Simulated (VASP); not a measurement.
# WS2 (R3m) in VASP: single point with HSE06

Aim: the single point of WS2 with HSE06.

All numbers are computed with VASP 6.6.1; they aren't measurements. Logs are shortened: lines on timing, memory, paths and dates and some standing lists are left out, and cuts for length are marked.

## 1. The cell of the first run

Symmetry: R3m, No. 160, trigonal system. The conventional cell has a = 3.327 Å, b = 3.327 Å, c = 19.627 Å, α = 90.00°, β = 90.00°, γ = 120.00°. W (site symmetry 3m) has 6 S at 2.45 Å and 6 W at 3.33 Å within 3.4 Å. S (site symmetry 3m) has 3 W at 2.45 Å and 7 S at 3.03 to 3.33 Å within 3.4 Å. S (site symmetry 3m) has 3 W at 2.45 Å and 7 S at 3.03 to 3.33 Å within 3.4 Å.

## 2. Single point, HSE06 (strain +4.9%)

Input file POSCAR:

```
WS2
1.0
    1.6634365527      0.9603855415      6.5424813423
   -1.6634365527      0.9603855415      6.5424813423
    0.0000000000     -1.9207710829      6.5424813423
W S
1 2
Direct
   -0.0000020323     -0.0000020323     -0.0000020323
    0.4106000030      0.4106000030      0.4106000030
    0.2560686961      0.2560686961      0.2560686961
```

Input file INCAR.step1:

```
SYSTEM = WS2
PREC = Accurate
ENCUT = 520
EDIFF = 1E-5
ISMEAR = 0
SIGMA = 0.01
LREAL = .FALSE.
LASPH = .TRUE.
NELM = 60
ALGO = Normal
ISIF = 2
LWAVE = .TRUE.
LCHARG = .FALSE.
GGA = PE
NBANDS = 20
KPAR = 4
```

Input file INCAR.step2:

```
SYSTEM = WS2
PREC = Accurate
ENCUT = 520
EDIFF = 1E-6
ISMEAR = 0
SIGMA = 0.01
LREAL = .FALSE.
LASPH = .TRUE.
NELM = 60
ALGO = Normal
ISIF = 2
LWAVE = .FALSE.
LCHARG = .FALSE.
GGA = PE
LHFCALC = .TRUE.
HFSCREEN = 0.2079
PRECFOCK = Normal
ISTART = 1
NBANDS = 20
KPAR = 4
```

Input file KPOINTS:

```
regular mesh
0
G
  6 6 6
  0 0 0
```

Potentials or basis: VASP PAW PBE potentials, release 64 (W_sv, S).

The run is started by

```console
> cat potpaw_PBE.64/W_sv/POTCAR potpaw_PBE.64/S/POTCAR > POTCAR
> cp INCAR.step1 INCAR
> mpirun -np 4 vasp_std > vasp.out
> cp INCAR.step2 INCAR
> mpirun -np 4 vasp_std > vasp.out
```

OUTCAR:

```text
SYSTEM = WS2
   PREC = Accurate
   ENCUT = 520
   EDIFF = 1E-6
   ISMEAR = 0
   LREAL = .FALSE.
   LASPH = .TRUE.
   NELM = 60
   ISIF = 2
   GGA = PE
   LHFCALC = .TRUE.
   HFSCREEN = 0.2079
   PRECFOCK = Normal
   ISTART = 1

 ion  position               nearest neighbor table
   1  1.000  1.000  1.000-   3 2.45   3 2.45   3 2.45   2 2.45   2 2.45   2 2.45
   2  0.411  0.411  0.411-   1 2.45   1 2.45   1 2.45
   3  0.256  0.256  0.256-   1 2.45   1 2.45   1 2.45

  LATTYP: Found a trigonal (rhomboedric) cell.
 ALAT       =     6.8186086314
 COS(alpha) =     0.8809715032

  Lattice vectors:

 A1 = (   1.6634365527,   0.9603855415,   6.5424813423)
 A2 = (  -1.6634365527,   0.9603855415,   6.5424813423)
 A3 = (   0.0000000000,  -1.9207710829,   6.5424813423)

Analysis of symmetry for initial positions (statically):
=====================================================================
 Subroutine PRICEL returns:
 Original cell was already a primitive cell.

 Routine SETGRP: Setting up the symmetry group for a
 trigonal (rhombohedral) supercell.

 Subroutine GETGRP returns: Found  6 space group operations
 (whereof  6 operations were pure point group operations)
 out of a pool of 12 trial point group operations.

The static configuration has the point symmetry C_3v.

Analysis of symmetry for dynamics (positions and initial velocities):
=====================================================================
 Subroutine PRICEL returns:
 Original cell was already a primitive cell.

 Routine SETGRP: Setting up the symmetry group for a
 trigonal (rhombohedral) supercell.

 Subroutine GETGRP returns: Found  6 space group operations
 (whereof  6 operations were pure point group operations)
 out of a pool of 12 trial point group operations.

The dynamic configuration has the point symmetry C_3v.

 Subroutine INISYM returns: Found  6 space group operations
 (whereof  6 operations are pure point group operations),
 and found     1 'primitive' translations

----------------------------------------------------------------------------------------

                                     Primitive cell

  volume of cell :      62.7113

  direct lattice vectors                    reciprocal lattice vectors
     1.663436553  0.960385541  6.542481342     0.300582550  0.173541416  0.050949069
    -1.663436553  0.960385541  6.542481342    -0.300582550  0.173541416  0.050949069
     0.000000000 -1.920771083  6.542481342     0.000000000 -0.347082832  0.050949069

  length of vectors
     6.818608631  6.818608631  6.818608631     0.350802366  0.350802366  0.350802366

  position of ions in fractional coordinates (direct lattice)
     0.999997968  0.999997968  0.999997968
     0.410600003  0.410600003  0.410600003
     0.256068696  0.256068696  0.256068696

  ion indices of the primitive-cell ions
   primitive index   ion index
                 1           1
                 2           2
                 3           3

----------------------------------------------------------------------------------------

 KPOINTS: regular mesh

Automatic generation of k-mesh.
 Grid dimensions read from file:
 generate k-points for:    6    6    6

 Generating k-lattice:

  Cartesian coordinates                     Fractional coordinates (reciprocal lattice)
     0.050097092  0.028923569  0.008491511     0.166666667  0.000000000  0.000000000
    -0.050097092  0.028923569  0.008491511     0.000000000  0.166666667  0.000000000
     0.000000000 -0.057847139  0.008491512    -0.000000000 -0.000000000  0.166666667

  Length of vectors
     0.058467061  0.058467061  0.058467061

  Shift w.r.t. Gamma in fractional coordinates (k-lattice)
     0.000000000  0.000000000  0.000000000

 Subroutine IBZKPT returns following result:
 ===========================================

 Found     32 irreducible k-points:

 Following reciprocal coordinates:
            Coordinates               Weight
  0.000000  0.000000  0.000000      1.000000
  0.166667  0.000000 -0.000000      6.000000
  0.333333 -0.000000  0.000000      6.000000
  0.500000  0.000000  0.000000      3.000000
  0.166667  0.166667 -0.000000      6.000000
  0.333333  0.166667  0.000000     12.000000
[... 16 lines left out ...]
  0.500000  0.500000  0.166667      6.000000
 -0.333333  0.500000  0.166667     12.000000
 [... further k-points ...]
   k-points           NKPTS =     32   k-points in BZ     NKDIM =    216   number of bands    NBANDS=     20
   number of dos      NEDOS =    301   number of ions     NIONS =      3
   total plane-waves  NPLWV = 157464
   dimension x,y,z NGX =    54 NGY =   54 NGZ =   54
   dimension x,y,z NGXF=   108 NGYF=  108 NGZF=  108
   ions per type =               1   2
   NGX,Y,Z   is equivalent  to a cutoff of  13.17, 13.17, 13.17 a.u.
   NGXF,Y,Z  is equivalent  to a cutoff of  26.33, 26.33, 26.33 a.u.
 SYSTEM =  WS2
   PREC   = accura    normal or accurate (medium, high low for compatibility)
   ISTART =      1    job   : 0-new  1-cont  2-samecut
   ICHARG =      0    charge: 1-file 2-atom 10-const
   ISPIN  =      1    spin polarized calculation?
   LNONCOLLINEAR =      F non collinear calculations
   LSORBIT =      F    spin-orbit coupling
   LASPH  =      T    aspherical Exc in radial PAW
   ENCUT  =  520.0 eV  38.22 Ry    6.18 a.u.  12.68 12.68 12.68*2*pi/ulx,y,z
   NELM   =     60;   NELMIN=  2; NELMDL=  0     # of ELM steps
   EDIFF  = 0.1E-05   stopping-criterion for ELM
   LREAL  =      F    real-space projection
   EDIFFG = 0.1E-04   stopping-criterion for IOM
   NSW    =      0    number of steps for IOM
   IBRION =     -1    ionic relax: 0-MD 1-quasi-New 2-CG
   NFREE  =      0    steps in history (QN), initial steepest desc. (CG)
   ISIF   =      2    stress and relaxation
   ISYM   =      3    0-nonsym 1-usesym 2-fastsym
   POTIM  = 0.5000    time-step for ionic-motion
   TEBEG  =    0.0;   TEEND  =   0.0 temperature during run
   PSTRESS=    0.0 pullay stress
   NELECT =      26.0000    total number of electrons
   NUPDOWN=      -1.0000    fix difference up-down
   EMIN   =  10.00;   EMAX   =-10.00  energy-range for DOS
   EFERMI =   0.00;   METHOD = LEGACY
   ISMEAR =     0;   SIGMA  =   0.01  broadening in eV -4-tet -1-fermi 0-gaus
   EFERMI_NEDOS =   21; number of points for ismear=-14 and -15
   IALGO  =     38    algorithm
   IMIX   =      1    mixing-type and parameters
     AMIX     =   0.40;   BMIX     =  1.00
     AMIX_MAG =   1.60;   BMIX_MAG =  1.00
  volume/ion in A,a.u.               =      20.90       141.07
  Fermi-wavevector in a.u.,A,eV,Ry     =   1.220724  2.306834 20.274948  1.490167
  Thomas-Fermi vector in A             =   2.355931
   LORBIT       =      0    0 simple, 1 ext, 2 COOP (PROOUT), +10 PAW based schemes
   GGA     = PE    functional components
   LHFCALC =     T    Hartree Fock is set to
   PRECFOCK=normal    Normal, Fast or Accurate (Low or Medium for compatibility)
   ENCUT4O =  -1.0   cutoff for four orbital integrals eV
   NKREDX  =     1    reduce k-point grid by
   NKREDY  =     1    reduce k-point grid by
   NKREDZ  =     1    reduce k-point grid by
   AEXX    =    0.2500 exact exchange contribution
   HFSCREEN=    0.2079 screening length (either q_TF or 0.3 A-1)
   HFSCREENC=   0.2079 screening length for correlation (either q_TF or 0.3 A-1)
   ENCUTFOCK=  -1.0 apply spherical cutoff to Coloumb kernel
   IVDW    =     0    specifies the selected vdW correction
   LEPSILON=     F    determine dielectric tensor
   LRPA    =     F    only Hartree local field effects (RPA)
 non-spin polarized calculation
 Gauss-broadening in eV      SIGMA  =   0.01
  energy-cutoff  :      520.00
  volume of cell :       62.71
 maximum number of plane-waves:      1704
 NGX is ok and might be reduce to    54

 number of electron      26.0000000 magnetization

 Free energy of the ion-electron system (eV)
  ---------------------------------------------------
  ext. energy  EPLUGINS =         0.00000000
  ---------------------------------------------------
  free energy    TOTEN  =       -27.83702133 eV

  energy without entropy =      -27.83702133  energy(sigma->0) =      -27.83702133

 E-fermi :   5.4474     XC(G=0):  -8.2474

 val. band max:        5.4017374499   @ k =   0.5000   0.5000   0.5000
 cond. band min:       6.2182961727   @ k =  -0.1667   0.5000   0.1667
 fundamental gap:      0.8165587227
 Fermi energy:         5.4474185061

 k-point     1 :       0.0000    0.0000    0.0000
  band No.  band energies     occupation
      1     -73.6570      2.00000
      2     -36.3312      2.00000
      3     -36.2808      2.00000
      4     -36.2808      2.00000
      5     -11.4875      2.00000
      6      -9.5008      2.00000
[... 12 lines left out ...]
     19      13.3511      0.00000
     20      13.4996      0.00000

 k-point     2 :       0.1667    0.0000   -0.0000
  band No.  band energies     occupation
      1     -73.6539      2.00000
      2     -36.3496      2.00000
      3     -36.3194      2.00000
      4     -36.2971      2.00000
      5     -11.0798      2.00000
      6      -9.3921      2.00000
[... 12 lines left out ...]
     19      13.8466      0.00000
     20      14.7645      0.00000

 k-point     3 :       0.3333   -0.0000    0.0000
  band No.  band energies     occupation
      1     -73.6478      2.00000
      2     -36.4852      2.00000
      3     -36.3296      2.00000
      4     -36.2956      2.00000
      5     -10.1465      2.00000
      6      -9.1480      2.00000
[... 12 lines left out ...]
     19      12.9756      0.00000
     20      13.8546      0.00000

 k-point     4 :       0.5000    0.0000    0.0000
  band No.  band energies     occupation
      1     -73.6447      2.00000
      2     -36.5522      2.00000
      3     -36.3458      2.00000
      4     -36.2837      2.00000
      5      -9.5867      2.00000
      6      -9.0098      2.00000
[... 429 lines left out ...]
 k-point    23 :       0.5000    0.5000    0.1667
  band No.  band energies     occupation
      1     -73.6478      2.00000
      2     -36.4852      2.00000
      3     -36.3296      2.00000
      4     -36.2956      2.00000
      5     -10.0904      2.00000
      6      -9.2295      2.00000
[... 12 lines left out ...]
     19      13.2715      0.00000
     20      14.4026      0.00000

 k-point    24 :      -0.3333    0.5000    0.1667
  band No.  band energies     occupation
      1     -73.6447      2.00000
      2     -36.5175      2.00000
      3     -36.3807      2.00000
      4     -36.2838      2.00000
      5      -9.5643      2.00000
      6      -9.0443      2.00000
[... 12 lines left out ...]
     19      13.7301      0.00000
     20      14.1912      0.00000

 [... further k-points ...]

------------------------ aborting loop because EDIFF is reached ----------------------------------------

  FORCE on cell =-STRESS in cart. coord.  units (eV):
  Direction    XX          YY          ZZ          XY          YZ          ZX
  --------------------------------------------------------------------------------------
  -------------------------------------------------------------------------------------
  Total       -5.5315759     -5.5315759     -0.8418095      0.0000000     -0.0000000     -0.0000000
  in kB     -141.3233292   -141.3233292    -21.5069479      0.0000000     -0.0000000     -0.0000000
  external PRESSURE =    -101.3845354 kB  Pullay stress =       0.0000000 kB

 VOLUME and BASIS-vectors are now :
 -----------------------------------------------------------------------------
  energy-cutoff  :      520.00
  volume of cell :       62.71
      direct lattice vectors                 reciprocal lattice vectors
     1.663436553  0.960385541  6.542481342     0.300582550  0.173541416  0.050949069
    -1.663436553  0.960385541  6.542481342    -0.300582550  0.173541416  0.050949069
     0.000000000 -1.920771083  6.542481342     0.000000000 -0.347082832  0.050949069

 POSITION                                       TOTAL-FORCE (eV/Angst)
 -----------------------------------------------------------------------------------
      0.00000      0.00000     19.62740         0.000000      0.000000      0.000753
      0.00000      0.00000      8.05903         0.000000     -0.000000     -0.322986
      0.00000      0.00000      5.02597         0.000000      0.000000      0.322234
 -----------------------------------------------------------------------------------
    total drift:                                0.000007     -0.000003      0.000052

  FREE ENERGIE OF THE ION-ELECTRON SYSTEM (eV)
  ---------------------------------------------------
  free  energy   TOTEN  =       -27.8370213316 eV

  energy  without entropy=      -27.8370213316  energy(sigma->0) =      -27.83702133
```

Wall time 2.7 h (4 MPI ranks of Intel Xeon 6975P-C (Granite Rapids), shared host); peak memory 0.55 GiB.

What came out:

```
Free energy            : -27.8370 eV
Pressure               : -10.1 GPa
Largest force          : 0.323 eV/Å
Band gap on the k mesh : 0.82 eV (least direct gap 1.71 eV)
```

Forces in eV/Å, atoms in the order of the input:
```
W    0.000  0.000  0.001
S    0.000  0.000 -0.323
S    0.000  0.000  0.322
```

Stress tensor (GPa, compression positive):
```
-14.13   0.00   0.00
  0.00 -14.13   0.00
  0.00   0.00  -2.15
```

Caveat: the cell differs from its parent crystal (strain +4.9%); the stress differs along the axes, from -14 to -2 GPa; the PAW data sets were made with another functional, which shifts forces and pressure a little; spin-orbit coupling is left out, which moves the levels of the heavy elements. A k mesh can miss the band edges.
